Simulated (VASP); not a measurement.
# Si63P (a cell with a defect) in VASP: further runs

Si63P (a cell with a defect) is run at these levels: PBEsol; tasks: single point.

Program: VASP 6.6.1. These are calculated values, not measurements. Logs are shortened: lines on timing, memory, paths and dates and some standing lists are left out, and cuts for length are marked.

## Step 1: The cell of the first run

The cell holds a defect, 64 atoms: a = 10.866 Å, b = 10.866 Å, c = 10.866 Å, α = 90.00°, β = 90.00°, γ = 90.00°.

## Step 2: Single point, PBEsol

The input, INCAR:

```
PREC = Accurate
ENCUT = 400
EDIFF = 1E-6
ISMEAR = -1
SIGMA = 0.05
LREAL = Auto
LASPH = T
NELM = 120
ALGO = Normal
ISIF = 2
LWAVE = F
LCHARG = T
GGA = PS
LELF = T
LVHAR = T
NBANDS = 166
NELECT = 258.0
ISYM = 0
GGA_COMPAT = F
```

The input, KPOINTS:

```
Automatic mesh
0
Gamma
  1 1 1
  0.25 0.25 0.25
```

The input, POSCAR:

```
Si63P
1.0
   10.8655790000      0.0000000000      0.0000000000
    0.0000000000     10.8655790000      0.0000000000
    0.0000000000      0.0000000000     10.8655790000
Si P
63 1
Direct
    0.9996000000      0.9999320000      0.9996640000
    0.9983380000      0.9988900000      0.4985640000
    0.9983490000      0.4989660000      0.9985530000
    0.0003090000      0.5004810000      0.5001850000
    0.4984950000      0.9988760000      0.9985300000
    0.5002070000      0.0006730000      0.5001380000
    0.5002220000      0.5004470000      0.0003490000
    0.1254100000      0.1258580000      0.1255960000
    0.1253380000      0.1257930000      0.6250920000
    0.1253750000      0.6254850000      0.1254960000
    0.1263490000      0.6265200000      0.6261800000
    0.6251130000      0.1258210000      0.1254900000
    0.6262030000      0.1266440000      0.6262270000
    0.6262020000      0.6265260000      0.1264090000
    0.6233160000      0.6236840000      0.6232680000
    0.2498890000      0.2504560000      0.9987930000
    0.2502090000      0.2506340000      0.4985610000
    0.2497080000      0.7502840000      0.9997370000
    0.2511130000      0.7507820000      0.5002850000
    0.7499000000      0.2501160000      0.9997510000
    0.7501680000      0.2516690000      0.5003710000
    0.7500860000      0.7506010000      0.9992900000
    0.7487860000      0.7492420000      0.4977530000
    0.3748500000      0.3752030000      0.1250580000
    0.3747320000      0.3748620000      0.6271940000
    0.3749410000      0.8741490000      0.1261010000
    0.3750190000      0.8761920000      0.6256920000
    0.8737210000      0.3752700000      0.1261840000
    0.8757650000      0.3753740000      0.6256890000
    0.8749150000      0.8753630000      0.1254740000
    0.8737690000      0.8741610000      0.6257450000
    0.2500610000      0.9991660000      0.2501010000
    0.2497790000      0.0001060000      0.7499090000
    0.2503170000      0.4989810000      0.2503900000
    0.2512190000      0.5006640000      0.7503840000
    0.7499430000      0.0001630000      0.2498290000
    0.7502680000      0.9996180000      0.7501880000
    0.7503630000      0.5006980000      0.2513020000
    0.7488510000      0.4981720000      0.7488440000
    0.3748670000      0.1253480000      0.3749490000
    0.3748770000      0.1265000000      0.8738450000
    0.3748610000      0.6275140000      0.3747120000
    0.3750570000      0.6260490000      0.8759290000
    0.8736690000      0.1265960000      0.3750150000
    0.8749570000      0.1258070000      0.8750670000
    0.8758180000      0.6260600000      0.3750890000
    0.8737430000      0.6262360000      0.8738230000
    0.9987540000      0.2504180000      0.2501300000
    0.9996070000      0.2501010000      0.7499200000
    0.9995970000      0.7502720000      0.2497990000
    0.9992450000      0.7505510000      0.7501530000
    0.4985150000      0.2506860000      0.2503870000
    0.5003700000      0.2514390000      0.7504710000
    0.5003730000      0.7508380000      0.2511550000
    0.4977530000      0.7492050000      0.7488670000
    0.1250090000      0.3752460000      0.3748770000
    0.1259560000      0.3753550000      0.8737740000
    0.1259870000      0.8741840000      0.3748990000
    0.1254460000      0.8753810000      0.8749320000
    0.6268030000      0.3753090000      0.3748760000
    0.6257620000      0.3753510000      0.8758220000
    0.6257450000      0.8762530000      0.3749930000
    0.6257630000      0.8742740000      0.8737800000
    0.4976120000      0.4980360000      0.4976860000
```

Potentials or basis: VASP PAW PBE potentials, release 64 (Si, P).

Started as:

```console
> cat potpaw_PBE.64/Si/POTCAR potpaw_PBE.64/P/POTCAR > POTCAR
> mpirun -np 1 vasp_std > vasp.out
```

OUTCAR:

```text
PREC = Accurate
   ENCUT = 400
   EDIFF = 1E-6
   ISMEAR = -1
   LREAL = Auto
   LASPH = T
   NELM = 120
   ISIF = 2
   GGA = PS
   NELECT = 258.0
   ISYM = 0

 ion  position               nearest neighbor table
   1  1.000  1.000  1.000-  30 2.35  45 2.35  59 2.35   8 2.37
   2  0.998  0.999  0.499-  44 2.36  58 2.36  31 2.36   9 2.39
   3  0.998  0.499  0.999-  28 2.36  57 2.36  47 2.36  10 2.39
   4  0.000  0.500  0.500-  29 2.35  46 2.35  56 2.35  11 2.37
   5  0.498  0.999  0.999-  26 2.36  41 2.36  63 2.36  12 2.39
   6  0.500  0.001  0.500-  62 2.35  40 2.35  27 2.35  13 2.37
[... 56 lines left out ...]
  63  0.626  0.874  0.874-  37 2.34  22 2.34   5 2.36  55 2.37
  64  0.498  0.498  0.498-  60 2.35  42 2.35  25 2.36  15 2.36

IMPORTANT INFORMATION: All symmetrisations will be switched off!
NOSYMM: (Re-)initialisation of all symmetry stuff for point group C_1.

----------------------------------------------------------------------------------------

                                     Primitive cell

  volume of cell :    1282.7990

  direct lattice vectors                    reciprocal lattice vectors
    10.865579000  0.000000000  0.000000000     0.092033752  0.000000000  0.000000000
     0.000000000 10.865579000  0.000000000     0.000000000  0.092033752  0.000000000
     0.000000000  0.000000000 10.865579000     0.000000000  0.000000000  0.092033752

  length of vectors
    10.865579000 10.865579000 10.865579000     0.092033752  0.092033752  0.092033752

  position of ions in fractional coordinates (direct lattice)
     0.999600000  0.999932000  0.999664000
     0.998338000  0.998890000  0.498564000
     0.998349000  0.498966000  0.998553000
     0.000309000  0.500481000  0.500185000
     0.498495000  0.998876000  0.998530000
     0.500207000  0.000673000  0.500138000
[... 56 lines left out ...]
     0.625763000  0.874274000  0.873780000
     0.497612000  0.498036000  0.497686000

  ion indices of the primitive-cell ions
   primitive index   ion index
                 1           1
                 2           2
                 3           3
                 4           4
                 5           5
                 6           6
[... 56 lines left out ...]
                63          63
                64          64

----------------------------------------------------------------------------------------

 KPOINTS: Automatic mesh

Automatic generation of k-mesh.
 Grid dimensions read from file:
 generate k-points for:    1    1    1

 Generating k-lattice:

  Cartesian coordinates                     Fractional coordinates (reciprocal lattice)
     0.092033752  0.000000000  0.000000000     1.000000000  0.000000000  0.000000000
     0.000000000  0.092033752  0.000000000     0.000000000  1.000000000  0.000000000
     0.000000000  0.000000000  0.092033752     0.000000000  0.000000000  1.000000000

  Length of vectors
     0.092033752  0.092033752  0.092033752

  Shift w.r.t. Gamma in fractional coordinates (k-lattice)
     0.250000000  0.250000000  0.250000000

 Subroutine IBZKPT returns following result:
 ===========================================

 Found      4 irreducible k-points:

 Following reciprocal coordinates:
            Coordinates               Weight
  0.250000  0.250000  0.250000      2.000000
 -0.250000  0.250000  0.250000      2.000000
 -0.250000 -0.250000  0.250000      2.000000
  0.250000 -0.250000  0.250000      2.000000
   k-points           NKPTS =      4   k-points in BZ     NKDIM =      4   number of bands    NBANDS=    166
   number of dos      NEDOS =    301   number of ions     NIONS =     64
   total plane-waves  NPLWV = 373248
   dimension x,y,z NGX =    72 NGY =   72 NGZ =   72
   dimension x,y,z NGXF=   144 NGYF=  144 NGZF=  144
   ions per type =              63   1
   NGX,Y,Z   is equivalent  to a cutoff of  11.02, 11.02, 11.02 a.u.
   NGXF,Y,Z  is equivalent  to a cutoff of  22.03, 22.03, 22.03 a.u.
 SYSTEM =  unknown system
   PREC   = accura    normal or accurate (medium, high low for compatibility)
[... 38 lines left out ...]
 non-spin polarized calculation
  energy-cutoff  :      400.00
  volume of cell :     1282.80
 maximum number of plane-waves:     23294
 NGX is ok and might be reduce to    70

 number of electron     257.9999960 magnetization

 Free energy of the ion-electron system (eV)
  ---------------------------------------------------
  ext. energy  EPLUGINS =         0.00000000
  ---------------------------------------------------
  free energy    TOTEN  =      -361.07679007 eV

  energy without entropy =     -360.92117243  energy(sigma->0) =     -360.99898125

 E-fermi :   6.4540     XC(G=0):  -9.5752

 val. band max:        6.4372939308   @ k =  -0.2500  -0.2500   0.2500
 cond. band min:       6.5129683045   @ k =  -0.2500  -0.2500   0.2500
 fundamental gap:      0.0756743737
 Fermi energy:         6.4539769987

 k-point     1 :       0.2500    0.2500    0.2500
  band No.  band energies     occupation
      1      -6.6262      2.00000
      2      -5.8627      2.00000
      3      -5.4752      2.00000
      4      -5.4749      2.00000
      5      -5.2199      2.00000
      6      -4.9642      2.00000
[... 133 lines left out ...]
    140       7.6348      0.00000
    141       7.6353      0.00000

 k-point     2 :      -0.2500    0.2500    0.2500
  band No.  band energies     occupation
      1      -6.6260      2.00000
      2      -5.8663      2.00000
      3      -5.4760      2.00000
      4      -5.4648      2.00000
      5      -5.2284      2.00000
      6      -4.9618      2.00000
[... 133 lines left out ...]
    140       7.6059      0.00000
    141       7.6077      0.00000

 k-point     3 :      -0.2500   -0.2500    0.2500
  band No.  band energies     occupation
      1      -6.6259      2.00000
      2      -5.8664      2.00000
      3      -5.4758      2.00000
      4      -5.4646      2.00000
      5      -5.2287      2.00000
      6      -4.9615      2.00000
[... 133 lines left out ...]
    140       7.6054      0.00000
    141       7.6080      0.00000

 k-point     4 :       0.2500   -0.2500    0.2500
  band No.  band energies     occupation
      1      -6.6259      2.00000
      2      -5.8664      2.00000
      3      -5.4757      2.00000
      4      -5.4647      2.00000
      5      -5.2288      2.00000
      6      -4.9616      2.00000
[... 133 lines left out ...]
    140       7.6055      0.00000
    141       7.6079      0.00000
 [bands above 141 left out]

------------------------ aborting loop because EDIFF is reached ----------------------------------------

  FORCE on cell =-STRESS in cart. coord.  units (eV):
  Direction    XX          YY          ZZ          XY          YZ          ZX
  --------------------------------------------------------------------------------------
  -------------------------------------------------------------------------------------
  Total        6.5303463      6.5523290      6.5443481     -2.3789325     -2.4365588     -2.3870417
  in kB        8.1562058      8.1836615      8.1736936     -2.9712150     -3.0431885     -2.9813431
  external PRESSURE =       8.1711870 kB  Pullay stress =       0.0000000 kB

 VOLUME and BASIS-vectors are now :
 -----------------------------------------------------------------------------
  energy-cutoff  :      400.00
  volume of cell :     1282.80
      direct lattice vectors                 reciprocal lattice vectors
    10.865579000  0.000000000  0.000000000     0.092033752  0.000000000  0.000000000
     0.000000000 10.865579000  0.000000000     0.000000000  0.092033752  0.000000000
     0.000000000  0.000000000 10.865579000     0.000000000  0.000000000  0.092033752

 POSITION                                       TOTAL-FORCE (eV/Angst)
 -----------------------------------------------------------------------------------
     10.86123     10.86484     10.86193         0.094925      0.097247      0.092603
     10.84752     10.85352      5.41719         0.142088      0.134788      0.172824
     10.84764      5.42155     10.84986         0.139148      0.176058      0.133219
      0.00336      5.43802      5.43480         0.097372      0.089998      0.088192
      5.41644     10.85337     10.84961         0.181389      0.138715      0.133063
      5.43504      0.00731      5.43429         0.083632      0.096497      0.094088
[... 56 lines left out ...]
      6.79928      9.49949      9.49413        -0.144968     -0.052482     -0.044079
      5.40684      5.41145      5.40765         0.132059      0.147479      0.158006
 -----------------------------------------------------------------------------------
    total drift:                               -0.005595     -0.013003     -0.006697

  FREE ENERGIE OF THE ION-ELECTRON SYSTEM (eV)
  ---------------------------------------------------
  free  energy   TOTEN  =      -361.0767900701 eV

  energy  without entropy=     -360.9211724321  energy(sigma->0) =     -360.99898125
```

Run time: 30 min. Hardware: 1 thread of Intel Xeon 8259CL, shared host; peak memory 0.92 GiB.

Results:

| Item | Value |
| --- | --- |
| Free energy | -361.0768 eV |
| Largest force | 0.317 eV/Å |

Forces on the atoms (eV/Å):
```
Si   0.095  0.097  0.093
Si   0.142  0.135  0.173
Si   0.139  0.176  0.133
Si   0.097  0.090  0.088
Si   0.181  0.139  0.133
Si   0.084  0.096  0.094
Si   0.084  0.090  0.101
Si  -0.064 -0.072 -0.076
Si  -0.095 -0.100 -0.099
Si  -0.096 -0.104 -0.097
Si  -0.101 -0.096 -0.096
Si  -0.111 -0.097 -0.097
Si  -0.098 -0.102 -0.097
Si  -0.097 -0.096 -0.107
Si  -0.046 -0.042 -0.036
Si   0.010  0.005  0.147
Si   0.031  0.024  0.125
Si  -0.002  0.010  0.112
Si  -0.035 -0.001  0.208
Si   0.010 -0.003  0.115
Si   0.004 -0.042  0.205
Si   0.005  0.005  0.129
Si   0.014  0.008  0.166
Si  -0.023 -0.015 -0.095
Si  -0.036 -0.019 -0.315
Si  -0.099  0.003 -0.107
Si  -0.013 -0.006 -0.106
Si   0.003 -0.088 -0.109
Si  -0.004 -0.011 -0.101
Si  -0.013 -0.013 -0.090
Si  -0.045 -0.050 -0.138
Si   0.004  0.139  0.003
Si  -0.004  0.115  0.007
Si   0.029  0.122  0.018
Si  -0.041  0.208  0.006
Si   0.011  0.111 -0.008
Si   0.001  0.132  0.007
Si  -0.003  0.205 -0.042
Si   0.010  0.166  0.011
Si  -0.018 -0.087 -0.019
Si  -0.095 -0.108  0.005
Si  -0.046 -0.304 -0.029
Si  -0.014 -0.106 -0.011
Si   0.002 -0.107 -0.088
Si  -0.009 -0.093 -0.015
Si  -0.006 -0.104 -0.009
Si  -0.047 -0.143 -0.045
Si   0.142  0.007  0.004
Si   0.116 -0.001  0.011
Si   0.117  0.011 -0.006
Si   0.132  0.005  0.005
Si   0.123  0.025  0.024
Si   0.210 -0.040  0.001
Si   0.210 -0.003 -0.040
Si   0.166  0.010  0.011
Si  -0.091 -0.015 -0.016
Si  -0.106 -0.089  0.001
Si  -0.107  0.004 -0.086
Si  -0.091 -0.016 -0.009
Si  -0.292 -0.046 -0.044
Si  -0.106 -0.009 -0.006
Si  -0.107 -0.006 -0.011
Si  -0.145 -0.052 -0.044
P    0.132  0.147  0.158
```

Levels at points of the mesh, in eV from the Fermi level:
```
           k point  band 126  band 127  band 128  band 129  band 130  band 131  band 132  band 133
(0.25, 0.25, 0.25)     -1.48     -1.03     -1.03     -0.07      0.07      0.07      0.47      0.52
```

Caveat: the cell carries a net charge on a neutralising background, which shifts energy and pressure; the cell is charged against a uniform background, so pressure and absolute levels hang on convention; the PAW data sets were made with another functional, which shifts forces and pressure a little.

(Continued in part 2 of 2.)
